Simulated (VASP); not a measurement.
# Ti7SiO15 (a cell with a defect) in VASP: further runs, part 2 of 2

VASP 6.6.1.

### 4 Single point, PBE

INCAR reads:

```
PREC = Accurate
ENCUT = 520
EDIFF = 1E-6
ISMEAR = -1
SIGMA = 0.01
LREAL = False
LASPH = True
NELM = 120
ALGO = Normal
ISIF = 2
LWAVE = False
LCHARG = False
GGA = PE
NBANDS = 106
NELECT = 176.0
GGA_COMPAT = False
```

KPOINTS reads:

```
Automatic mesh
0
Gamma
  2 2 2
  0.5 0.5 0.5
```

POSCAR reads:

```
Ti7SiO15
1.0
    4.6435389800      4.6435389800      0.0000000000
   -4.6435389800      4.6435389800      0.0000000000
    0.0000000000      0.0000000000      5.9273749100
Ti Si O
7 1 15
Direct
   -0.0105886500      0.5130607300     -0.0030351700
    0.5204924600      0.0573254400      0.0073813500
    0.0072645300      0.0045768400      0.2571361600
   -0.0194822000      0.5090287800      0.4914563500
    0.4902198200     -0.0383008800      0.4992211100
    0.0063403700      0.0075893800      0.7578341700
    0.4890320300      0.4768165800      0.7242370500
    0.4436862200      0.4631992800      0.2827184800
    0.2001666300      0.5049262800      0.2478727100
    0.6934431700     -0.0079182900      0.2410936100
    0.0032478100      0.1975825500     -0.0043229400
   -0.0012576100      0.8067701300     -0.0034175400
    0.5078263300      0.3565942500      0.0344668800
    0.3153405700     -0.0007148000      0.2384131200
    0.8133714900      0.5011346400      0.2503964200
    0.2156271300      0.5079937400      0.7636296100
    0.6898817500      0.0064218500      0.7514773300
    0.0066609000      0.1973994600      0.4999695100
    0.4988577800      0.6634336000      0.4578245700
    0.0035579500      0.8069927400      0.4958003600
    0.4874426300      0.2928993300      0.4870363200
    0.3187297400     -0.0164304800      0.7563435100
    0.7965868400      0.5096736900      0.7503500800
```

Launch:

```
cat potpaw_PBE.64/Ti_sv/POTCAR potpaw_PBE.64/Si/POTCAR potpaw_PBE.64/O/POTCAR > POTCAR
mpirun -np 1 vasp_std > vasp.out
```

Wall time 3.6 min (1 thread of Oxide Virtual Turin-like, shared host); peak memory 0.33 GiB.

The run converged. Its results:

```yaml
Free_energy: -213.5309 eV
Largest_force: 0.173 eV/Å
```

Forces on the atoms (eV/Å):
```
Ti   0.052 -0.019  0.067
Ti  -0.062 -0.009 -0.063
Ti  -0.050 -0.064 -0.089
Ti   0.052  0.046  0.099
Ti  -0.048  0.042 -0.001
Ti   0.009 -0.038 -0.080
Ti   0.064  0.077  0.142
Si   0.057  0.075 -0.019
O   -0.004 -0.130 -0.053
O    0.003  0.103  0.058
O   -0.053  0.068  0.032
O    0.007  0.029  0.080
O   -0.015 -0.001  0.018
O    0.074 -0.079  0.016
O   -0.108 -0.019 -0.111
O   -0.086  0.016 -0.149
O    0.156 -0.053 -0.021
O   -0.056  0.069  0.017
O   -0.027  0.046 -0.049
O    0.006 -0.001  0.078
O    0.071 -0.095 -0.039
O   -0.063  0.007  0.055
O    0.022 -0.070  0.012
```

Levels at points of the mesh, in eV from the Fermi level:
```tsv
k point	band 85	band 86	band 87	band 88	band 89	band 90	band 91	band 92
(0.25, 0.25, 0.25)	-0.88	-0.81	-0.69	-0.40	1.86	2.32	2.41	2.52
```

Caveat: the cell carries a net charge on a neutralising background, which shifts energy and pressure; the cell is charged against a uniform background, so pressure and absolute levels hang on convention.

### 5 Single point, PBE

INCAR reads:

```
SYSTEM = Ti7SiO15
  PREC = Accurate
  ENCUT = 520
  EDIFF = 1E-6
  ISMEAR = -1
  SIGMA = 0.01
  LREAL = .False.
  LASPH = .True.
  NELM = 120
  ALGO = Normal
  ISIF = 2
  LWAVE = .False.
  LCHARG = .False.
  GGA = PE
  NBANDS = 106
  NELECT = 176.0
  GGA_COMPAT = .False.
```

KPOINTS is that of step 4.

POSCAR reads:

```
Ti7SiO15
1.0
    4.6435389800      4.6435389800      0.0000000000
   -4.6435389800      4.6435389800      0.0000000000
    0.0000000000      0.0000000000      5.9273749100
Ti Si O
7 1 15
Direct
   -0.0133320100      0.4980021800     -0.0011827000
    0.5140373500     -0.0626140400      0.0096891500
    0.0098848000      0.0018213400      0.2597702000
   -0.0205308200      0.5023159500      0.4927435900
    0.5014363300      0.0320139700      0.5023816800
    0.0125846000     -0.0015456600      0.7610486600
    0.4879239600      0.5143292100      0.7233348600
    0.4420319300      0.5323448000      0.2821186400
    0.1980869800      0.4903944000      0.2484918400
    0.6907216100      0.0022755000      0.2410733100
   -0.0030040900      0.1876465300     -0.0007935000
   -0.0004505000      0.7947084700     -0.0102891100
    0.5058472500      0.6389702600      0.0340296200
    0.3124124800     -0.0075449800      0.2345748000
    0.8121685900      0.4963066700      0.2508895000
    0.2152103300      0.4862897300      0.7638191800
    0.6864301200     -0.0050631700      0.7492477300
    0.0022298800      0.1866136800      0.4969060200
    0.4866567400      0.7013748900      0.4879256200
    0.0035026400      0.7961861300      0.4979978300
    0.4984404500      0.3309427300      0.4544482700
    0.3152829800      0.0136695800      0.7553611400
    0.7948093400      0.4841336900      0.7503660700
```

Potentials or basis: VASP PAW PBE potentials, release 64 (Ti_sv, Si, O).

Launch:

```
cat potpaw_PBE.64/Ti_sv/POTCAR potpaw_PBE.64/Si/POTCAR potpaw_PBE.64/O/POTCAR > POTCAR
mpirun -np 1 vasp_std > vasp.out
```

OUTCAR:

```text
SYSTEM = Ti7SiO15
   PREC = Accurate
   ENCUT = 520
   EDIFF = 1E-6
   ISMEAR = -1
   LREAL = .False.
   LASPH = .True.
   NELM = 120
   ISIF = 2
   GGA = PE
   NELECT = 176.0

 ion  position               nearest neighbor table
   1  0.987  0.498  0.999-  15 1.88  23 1.94  12 1.95   9 2.03  11 2.04  16 2.05
   2  0.514  0.937  0.010-  10 1.85  14 1.91  17 1.95  13 1.97  22 2.06
   3  0.010  0.002  0.260-  18 1.86  20 1.95  11 1.97  14 1.99  10 2.10  12 2.10
   4  0.979  0.502  0.493-  15 1.81  20 1.94  23 1.95   9 2.04  18 2.08  16 2.23
   5  0.501  0.032  0.502-  17 1.92  22 1.94  21 1.98  10 2.00  14 2.03  19 2.18
   6  0.013  0.998  0.761-  11 1.88  12 1.91  22 1.99  18 2.00  20 2.05  17 2.14
[... 650 lines left out ...]
  in kB     -134.5400095   -138.5895979   -126.9869432     -5.6351893     17.4515308    -11.5172093
  external PRESSURE =    -133.3721835 kB  Pullay stress =       0.0000000 kB

 VOLUME and BASIS-vectors are now :
 -----------------------------------------------------------------------------
  energy-cutoff  :      520.00
  volume of cell :      255.62
      direct lattice vectors                 reciprocal lattice vectors
     4.643538980  4.643538980  0.000000000     0.107676495  0.107676495  0.000000000
    -4.643538980  4.643538980  0.000000000    -0.107676495  0.107676495  0.000000000
     0.000000000  0.000000000  5.927374910     0.000000000  0.000000000  0.168708748

 POSITION                                       TOTAL-FORCE (eV/Angst)
 -----------------------------------------------------------------------------------
      2.26914      6.89412      5.92036         0.056538     -0.022317     -0.035090
     -1.96584      6.73974      0.05743        -0.072985     -0.043314     -0.104456
      0.03744      0.05436      1.53976        -0.019370     -0.140338     -0.147167
      2.21568      6.88073      2.92068         0.133982     -0.024259      0.137827
      2.17978      2.47710      2.97780        -0.065838     -0.062483     -0.091757
     -4.57792      4.69480      4.51102        -0.027649     -0.109209     -0.173985
[... 15 lines left out ...]
      1.40055      1.52750      4.47731         0.137934     -0.022182      0.062757
      1.44263      5.93882      4.44770        -0.050106      0.067932      0.009479
 -----------------------------------------------------------------------------------
    total drift:                                0.000338     -0.000174     -0.000045

  FREE ENERGIE OF THE ION-ELECTRON SYSTEM (eV)
  ---------------------------------------------------
  free  energy   TOTEN  =      -213.5026295760 eV

  energy  without entropy=     -213.5026295760  energy(sigma->0) =     -213.50262958
```

stdout:

```text
POSCAR found type information on POSCAR TiSiO
 POSCAR found :  3 types and      23 ions
 scaLAPACK will be used
 -----------------------------------------------------------------------------
|                                                                             |
|                                                                             |
|     You have a (more or less) 'large supercell' and for larger cells it     |
|     might be more efficient to use real-space projection operators.         |
|     Therefore, try LREAL= Auto in the INCAR file.                           |
|     Mind: For very accurate calculation, you might also keep the            |
|     reciprocal projection scheme (i.e. LREAL=.FALSE.).                      |
|                                                                             |
 -----------------------------------------------------------------------------

 LDA part: xc-table for (Slater+PW92), standard interpolation
 POSCAR, INCAR and KPOINTS ok, starting setup
 FFT: planning ... GRIDC
 FFT: planning ... GRID_SOFT
 FFT: planning ... GRID
 WAVECAR not read
 entering main loop
 the old and the new charge density differ
 old charge density:   178.00000 new  176.00000
    0.579E+01
```

Wall time 3.5 min (1 thread of Oxide Virtual Turin-like, shared host); peak memory 0.33 GiB.

What came out:

```yaml
Free_energy: -213.5026 eV
Largest_force: 0.223 eV/Å
```

Forces on the atoms (eV/Å):
```
Ti   0.057 -0.022 -0.035
Ti  -0.073 -0.043 -0.104
Ti  -0.019 -0.140 -0.147
Ti   0.134 -0.024  0.138
Ti  -0.066 -0.062 -0.092
Ti  -0.028 -0.109 -0.174
Ti   0.039  0.102  0.136
Si   0.060  0.011  0.012
O   -0.125  0.053 -0.061
O    0.119  0.030  0.018
O    0.003  0.033  0.058
O    0.003  0.028  0.112
O    0.051 -0.048 -0.002
O   -0.081  0.126  0.095
O   -0.021 -0.149 -0.089
O   -0.025 -0.150 -0.163
O    0.002  0.148  0.067
O   -0.096  0.121  0.074
O   -0.098  0.072 -0.015
O   -0.004  0.054  0.093
O    0.082 -0.075  0.010
O    0.138 -0.022  0.063
O   -0.050  0.068  0.009
```

Levels at points of the mesh, in eV from the Fermi level:
```csv
k point,band 86,band 87,band 88,band 89,band 90,band 91
"(0.25, 0.25, 0.25)",-0.85,-0.77,-0.44,1.78,2.24,2.38
```

Caveat: the cell carries a net charge on a neutralising background, which shifts energy and pressure; the cell is charged against a uniform background, so pressure and absolute levels hang on convention.
